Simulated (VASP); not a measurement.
# TiH (P1) in VASP: further runs

Runs on TiH. Level: PBEsol. Tasks: single point.

Program: VASP 6.6.1. These are calculated values, not measurements. Logs are shortened: lines on timing, memory, paths and dates and some standing lists are left out, and cuts for length are marked.

### 1 The cell of the first run

The typed cell holds 4 atoms: a = 2.947 Å, b = 2.947 Å, c = 4.568 Å, α = 90.00°, β = 90.00°, γ = 90.00°.

### 2 Single point, PBEsol

Contents of INCAR:

```
ALGO = Normal ; EDIFF = 1E-6
ENCUT = 500 ; GGA = PS
GGA_COMPAT = F ; ISIF = 2
ISMEAR = 1 ; LASPH = T
LCHARG = F ; LREAL = F
LWAVE = F ; NBANDS = 21
NELM = 120 ; PREC = Accurate
SIGMA = 0.1
```

Contents of KPOINTS:

```
k-points
0
Gamma
  5 5 4
```

Contents of POSCAR:

```
TiH
1.0
    2.9474900000      0.0000000000      0.0000000000
    0.0000000000      2.9474900000      0.0000000000
    0.0000000000      0.0000000000      4.5681400000
Ti H
2 2
Direct
    0.5308100000      0.0181700000      0.4737218505
    0.9962100000      0.5131300000      0.0159000000
    0.0089300000      0.9767900000      0.2512800000
    0.0058400000      0.9969000000      0.7335500000
```

Potentials or basis: VASP PAW PBE potentials, release 64 (Ti_sv, H).

The run is started by

```bash
$ cat potpaw_PBE.64/Ti_sv/POTCAR potpaw_PBE.64/H/POTCAR > POTCAR
$ mpirun -np 1 vasp_std > vasp.out
```

OUTCAR:

```text
EDIFF = 1E-6
   ENCUT = 500
   GGA = PS
   ISIF = 2
   ISMEAR = 1
   LASPH = T
   LREAL = F
   NELM = 120
   PREC = Accurate

 ion  position               nearest neighbor table
   1  0.531  0.018  0.474-   3 1.74   4 1.84   3 1.85   2 2.90   2 2.91
   2  0.996  0.513  0.016-   3 1.74   1 2.90   1 2.91
   3  0.009  0.977  0.251-   2 1.74   1 1.74   1 1.85
   4  0.006  0.997  0.734-   1 1.84

  LATTYP: Found a simple tetragonal cell.
 ALAT       =     2.9474900000
 C/A-ratio  =     1.5498407119

  Lattice vectors:

 A1 = (   2.9474900000,   0.0000000000,   0.0000000000)
 A2 = (   0.0000000000,   2.9474900000,   0.0000000000)
 A3 = (   0.0000000000,   0.0000000000,   4.5681400000)

Analysis of symmetry for initial positions (statically):
=====================================================================
 Subroutine PRICEL returns:
 Original cell was already a primitive cell.

 Routine SETGRP: Setting up the symmetry group for a
 simple tetragonal supercell.

 Subroutine GETGRP returns: Found  1 space group operations
 (whereof  1 operations were pure point group operations)
 out of a pool of 16 trial point group operations.

The static configuration has the point symmetry C_1 .

Analysis of symmetry for dynamics (positions and initial velocities):
=====================================================================
 Subroutine PRICEL returns:
 Original cell was already a primitive cell.

 Routine SETGRP: Setting up the symmetry group for a
 simple tetragonal supercell.

 Subroutine GETGRP returns: Found  1 space group operations
 (whereof  1 operations were pure point group operations)
 out of a pool of 16 trial point group operations.

The dynamic configuration has the point symmetry C_1 .

 Subroutine INISYM returns: Found  1 space group operations
 (whereof  1 operations are pure point group operations),
 and found     1 'primitive' translations

----------------------------------------------------------------------------------------

                                     Primitive cell

  volume of cell :      39.6866

  direct lattice vectors                    reciprocal lattice vectors
     2.947490000  0.000000000  0.000000000     0.339271719  0.000000000  0.000000000
     0.000000000  2.947490000  0.000000000     0.000000000  0.339271719  0.000000000
     0.000000000  0.000000000  4.568140000     0.000000000  0.000000000  0.218907477

  length of vectors
     2.947490000  2.947490000  4.568140000     0.339271719  0.339271719  0.218907477

  position of ions in fractional coordinates (direct lattice)
     0.530810000  0.018170000  0.473721850
     0.996210000  0.513130000  0.015900000
     0.008930000  0.976790000  0.251280000
     0.005840000  0.996900000  0.733550000

  ion indices of the primitive-cell ions
   primitive index   ion index
                 1           1
                 2           2
                 3           3
                 4           4

----------------------------------------------------------------------------------------

 KPOINTS: k-points

Automatic generation of k-mesh.
 Grid dimensions read from file:
 generate k-points for:    5    5    4

 Generating k-lattice:

  Cartesian coordinates                     Fractional coordinates (reciprocal lattice)
     0.067854344  0.000000000  0.000000000     0.200000000  0.000000000  0.000000000
     0.000000000  0.067854344  0.000000000     0.000000000  0.200000000  0.000000000
     0.000000000  0.000000000  0.054726869     0.000000000  0.000000000  0.250000000

  Length of vectors
     0.067854344  0.067854344  0.054726869

  Shift w.r.t. Gamma in fractional coordinates (k-lattice)
     0.000000000  0.000000000  0.000000000

 Subroutine IBZKPT returns following result:
 ===========================================

 Found     51 irreducible k-points:

 Following reciprocal coordinates:
            Coordinates               Weight
  0.000000  0.000000  0.000000      1.000000
  0.200000  0.000000  0.000000      2.000000
  0.000000  0.200000  0.000000      2.000000
  0.400000  0.000000  0.000000      2.000000
  0.000000  0.400000  0.000000      2.000000
  0.200000  0.200000  0.000000      2.000000
[... 16 lines left out ...]
  0.200000  0.200000  0.250000      2.000000
 -0.200000  0.200000  0.250000      2.000000
 [... further k-points ...]
   k-points           NKPTS =     51   k-points in BZ     NKDIM =     51   number of bands    NBANDS=     21
   number of dos      NEDOS =    301   number of ions     NIONS =      4
   total plane-waves  NPLWV =  20736
   dimension x,y,z NGX =    24 NGY =   24 NGZ =   36
   dimension x,y,z NGXF=    48 NGYF=   48 NGZF=   72
   ions per type =               2   2
   NGX,Y,Z   is equivalent  to a cutoff of  13.54, 13.54, 13.10 a.u.
   NGXF,Y,Z  is equivalent  to a cutoff of  27.07, 27.07, 26.20 a.u.
 SYSTEM =  unknown system
   PREC   = accura    normal or accurate (medium, high low for compatibility)
   ISTART =      0    job   : 0-new  1-cont  2-samecut
   ICHARG =      2    charge: 1-file 2-atom 10-const
   ISPIN  =      1    spin polarized calculation?
   LNONCOLLINEAR =      F non collinear calculations
   LSORBIT =      F    spin-orbit coupling
   LASPH  =      T    aspherical Exc in radial PAW
   ENCUT  =  500.0 eV  36.75 Ry    6.06 a.u.   5.37  5.37  8.33*2*pi/ulx,y,z
   NELM   =    120;   NELMIN=  2; NELMDL= -5     # of ELM steps
   EDIFF  = 0.1E-05   stopping-criterion for ELM
   LREAL  =      F    real-space projection
   EDIFFG = 0.1E-04   stopping-criterion for IOM
   NSW    =      0    number of steps for IOM
   IBRION =     -1    ionic relax: 0-MD 1-quasi-New 2-CG
   NFREE  =      0    steps in history (QN), initial steepest desc. (CG)
   ISIF   =      2    stress and relaxation
   ISYM   =      2    0-nonsym 1-usesym 2-fastsym
   POTIM  = 0.5000    time-step for ionic-motion
   TEBEG  =    0.0;   TEEND  =   0.0 temperature during run
   PSTRESS=    0.0 pullay stress
   NELECT =      26.0000    total number of electrons
   NUPDOWN=      -1.0000    fix difference up-down
   EMIN   =  10.00;   EMAX   =-10.00  energy-range for DOS
   EFERMI =   0.00;   METHOD = LEGACY
   ISMEAR =     1;   SIGMA  =   0.10  broadening in eV -4-tet -1-fermi 0-gaus
   EFERMI_NEDOS =   21; number of points for ismear=-14 and -15
   IALGO  =     38    algorithm
   IMIX   =      4    mixing-type and parameters
     AMIX     =   0.40;   BMIX     =  1.00
     AMIX_MAG =   1.60;   BMIX_MAG =  1.00
  volume/ion in A,a.u.               =       9.92        66.95
  Fermi-wavevector in a.u.,A,eV,Ry     =   1.421842  2.686891 27.505999  2.021634
  Thomas-Fermi vector in A             =   2.542609
   LORBIT       =      0    0 simple, 1 ext, 2 COOP (PROOUT), +10 PAW based schemes
   GGA     = PS    functional components
   LHFCALC =     F    Hartree Fock is set to
   AEXX    =    0.0000 exact exchange contribution
   IVDW    =     0    specifies the selected vdW correction
   LEPSILON=     F    determine dielectric tensor
   LRPA    =     F    only Hartree local field effects (RPA)
 non-spin polarized calculation
 Methfessel and Paxton  Order N= 1 SIGMA  =   0.10
  energy-cutoff  :      500.00
  volume of cell :       39.69
 maximum number of plane-waves:      1025
 NGX is ok and might be reduce to    24
   NGX = 11   NGY = 11   NGZ = 17

 number of electron      26.0000004 magnetization

 Free energy of the ion-electron system (eV)
  ---------------------------------------------------
  ext. energy  EPLUGINS =         0.00000000
  ---------------------------------------------------
  free energy    TOTEN  =       -24.75347624 eV

  energy without entropy =      -24.75335517  energy(sigma->0) =      -24.75343588

 E-fermi :   7.4542     XC(G=0): -11.5738

 val. band max:        7.4310395822   @ k =   0.4000   0.0000   0.5000
 cond. band min:       7.4642947396   @ k =  -0.2000   0.2000   0.5000
 fundamental gap:      0.0332551574
 Fermi energy:         7.4541563921

 k-point     1 :       0.0000    0.0000    0.0000
  band No.  band energies     occupation
      1     -49.2688      2.00000
      2     -49.1534      2.00000
      3     -25.8314      2.00000
      4     -25.5105      2.00000
      5     -25.4727      2.00000
      6     -25.3542      2.00000
[... 13 lines left out ...]
     20      10.5770      0.00000
     21      14.9229      0.00000

 k-point     2 :       0.2000    0.0000    0.0000
  band No.  band energies     occupation
      1     -49.2488      2.00000
      2     -49.1474      2.00000
      3     -25.7843      2.00000
      4     -25.5927      2.00000
      5     -25.4929      2.00000
      6     -25.4492      2.00000
[... 13 lines left out ...]
     20      11.2570      0.00000
     21      14.3557      0.00000

 k-point     3 :       0.0000    0.2000    0.0000
  band No.  band energies     occupation
      1     -49.2476      2.00000
      2     -49.1490      2.00000
      3     -25.7821      2.00000
      4     -25.6319      2.00000
      5     -25.4512      2.00000
      6     -25.4134      2.00000
[... 13 lines left out ...]
     20      11.2249      0.00000
     21      14.2090      0.00000

 k-point     4 :       0.4000    0.0000    0.0000
  band No.  band energies     occupation
      1     -49.2136      2.00000
      2     -49.1405      2.00000
      3     -25.8145      2.00000
      4     -25.6948      2.00000
      5     -25.5828      2.00000
      6     -25.4630      2.00000
[... 13 lines left out ...]
     20      12.0376      0.00000
     21      13.0150      0.00000

 k-point     5 :       0.0000    0.4000    0.0000
  band No.  band energies     occupation
      1     -49.2085      2.00000
      2     -49.1466      2.00000
      3     -25.8462      2.00000
      4     -25.6736      2.00000
      5     -25.5521      2.00000
      6     -25.4559      2.00000
[... 13 lines left out ...]
     20      12.0282      0.00000
     21      12.7942      0.00000

 k-point     6 :       0.2000    0.2000    0.0000
  band No.  band energies     occupation
      1     -49.2296      2.00000
      2     -49.1413      2.00000
      3     -25.7459      2.00000
      4     -25.6343      2.00000
      5     -25.5505      2.00000
      6     -25.4644      2.00000
[... 13 lines left out ...]
     20      11.8281      0.00000
     21      14.1890      0.00000

 k-point     7 :      -0.2000    0.2000    0.0000
  band No.  band energies     occupation
      1     -49.2296      2.00000
      2     -49.1413      2.00000
      3     -25.7454      2.00000
      4     -25.6359      2.00000
      5     -25.5495      2.00000
      6     -25.4640      2.00000
[... 13 lines left out ...]
     20      11.8241      0.00000
     21      14.1873      0.00000
[... 291 lines left out ...]
      1     -49.2070      2.00000
      2     -49.1480      2.00000
      3     -25.8863      2.00000
      4     -25.7154      2.00000
      5     -25.5021      2.00000
      6     -25.4232      2.00000
[... 13 lines left out ...]
     20      11.1713      0.00000
     21      13.1147      0.00000

 k-point    21 :      -0.4000    0.0000    0.2500
  band No.  band energies     occupation
      1     -49.2119      2.00000
      2     -49.1422      2.00000
      3     -25.8607      2.00000
      4     -25.7324      2.00000
      5     -25.5249      2.00000
      6     -25.4614      2.00000
[... 13 lines left out ...]
     20      11.2393      0.00000
     21      13.3092      0.00000

 k-point    22 :       0.0000   -0.4000    0.2500
  band No.  band energies     occupation
      1     -49.2071      2.00000
      2     -49.1480      2.00000
      3     -25.8891      2.00000
      4     -25.7131      2.00000
      5     -25.4991      2.00000
      6     -25.4252      2.00000
[... 13 lines left out ...]
     20      11.1620      0.00000
     21      13.1197      0.00000

 k-point    23 :       0.2000    0.2000    0.2500
  band No.  band energies     occupation
      1     -49.2248      2.00000
      2     -49.1460      2.00000
      3     -25.7443      2.00000
      4     -25.6378      2.00000
      5     -25.5437      2.00000
      6     -25.4731      2.00000
[... 13 lines left out ...]
     20      11.3676      0.00000
     21      14.6499      0.00000

 k-point    24 :      -0.2000    0.2000    0.2500
  band No.  band energies     occupation
      1     -49.2247      2.00000
      2     -49.1461      2.00000
      3     -25.7352      2.00000
      4     -25.6408      2.00000
      5     -25.5593      2.00000
      6     -25.4681      2.00000
[... 13 lines left out ...]
     20      11.3350      0.00000
     21      14.7153      0.00000

 [... further k-points ...]

------------------------ aborting loop because EDIFF is reached ----------------------------------------

  FORCE on cell =-STRESS in cart. coord.  units (eV):
  Direction    XX          YY          ZZ          XY          YZ          ZX
  --------------------------------------------------------------------------------------
  -------------------------------------------------------------------------------------
  Total       -0.0579702     -0.8702807     -0.1528574     -0.0327118      0.6373185     -0.1383486
  in kB       -2.3402977    -35.1338600     -6.1709615     -1.3205997     25.7290080     -5.5852327
  external PRESSURE =     -14.5483730 kB  Pullay stress =       0.0000000 kB

 VOLUME and BASIS-vectors are now :
 -----------------------------------------------------------------------------
  energy-cutoff  :      500.00
  volume of cell :       39.69
      direct lattice vectors                 reciprocal lattice vectors
     2.947490000  0.000000000  0.000000000     0.339271719  0.000000000  0.000000000
     0.000000000  2.947490000  0.000000000     0.000000000  0.339271719  0.000000000
     0.000000000  0.000000000  4.568140000     0.000000000  0.000000000  0.218907477

 POSITION                                       TOTAL-FORCE (eV/Angst)
 -----------------------------------------------------------------------------------
      1.56456      0.05356      2.16403        -0.963750     -0.135040      1.102012
      2.93632      1.51245      0.07263         0.219699     -0.782033     -1.326680
      0.02632      2.87908      1.14788         0.476775      0.741795     -0.133129
      0.01721      2.93835      3.35096         0.267276      0.175279      0.357797
 -----------------------------------------------------------------------------------
    total drift:                               -0.000105     -0.000140     -0.000210

  FREE ENERGIE OF THE ION-ELECTRON SYSTEM (eV)
  ---------------------------------------------------
  free  energy   TOTEN  =       -24.7534762364 eV

  energy  without entropy=      -24.7533551734  energy(sigma->0) =      -24.75343588
```

Wall time 50 s (1 thread of Intel Xeon 8259CL, shared host); peak memory 0.17 GiB.

What came out:

```yaml
Free_energy: -24.7535 eV
Pressure: -1.5 GPa
Largest_force: 1.556 eV/Å
Band_gap_on_the_k_mesh: zero (bands 13 and 14 overlap by 0.37 eV)
```

Forces on the atoms (eV/Å):
```
Ti  -0.964 -0.135  1.102
Ti   0.220 -0.782 -1.327
H    0.477  0.742 -0.133
H    0.267  0.175  0.358
```

Caveat: the k points lie up to 0.43 Å⁻¹ apart; the PAW data sets were made with another functional, which shifts forces and pressure a little.

[end of part 1 of 2]
